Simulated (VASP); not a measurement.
The system is Fe.

```
CELL_PARAMETERS angstrom
-1.43300 1.43300 1.43300
1.43300 -1.43300 1.43300
1.43300 1.43300 -1.43300
ATOMIC_POSITIONS crystal
Fe 0.00000 0.00000 0.00000
```

Base run:

| Item | Value |
| --- | --- |
| Program | VASP 6.6.1 |
| Functional | LDA |
| Potentials or basis | VASP PAW LDA potentials, release 64 (Fe) |
| Cutoff | 520 eV |
| k mesh | 12 × 12 × 12 |
| Occupations | fermi-dirac, width 0.1 eV |
| Spin | no spin polarisation |

Its results: band gap on the k mesh zero (band 4 reaches 6.23 eV, above the bottom of band 5 at 4.40 eV); pressure -37.7 GPa.

Task: The run is repeated on the same cell with these changes: functional from LDA to PBE; potentials or basis from VASP PAW LDA potentials, release 64 (Fe) to VASP PAW PBE potentials, release 64 (Fe). What comes out?

Result: Band gap on the k mesh zero (band 4 reaches 6.39 eV, above the bottom of band 5 at 4.58 eV); pressure -22.7 GPa.

Caveats: the run has no spin polarisation.

Wall-clock times: LDA single point, 6.7 s; PBE single point, 7 s. They ran on one MPI rank of Intel Xeon 6975P-C. Launch command: `mpirun -np 1 vasp_std > vasp.out`. Each time covers all that its run computed. The hosts were shared with other jobs, which can slow a run.
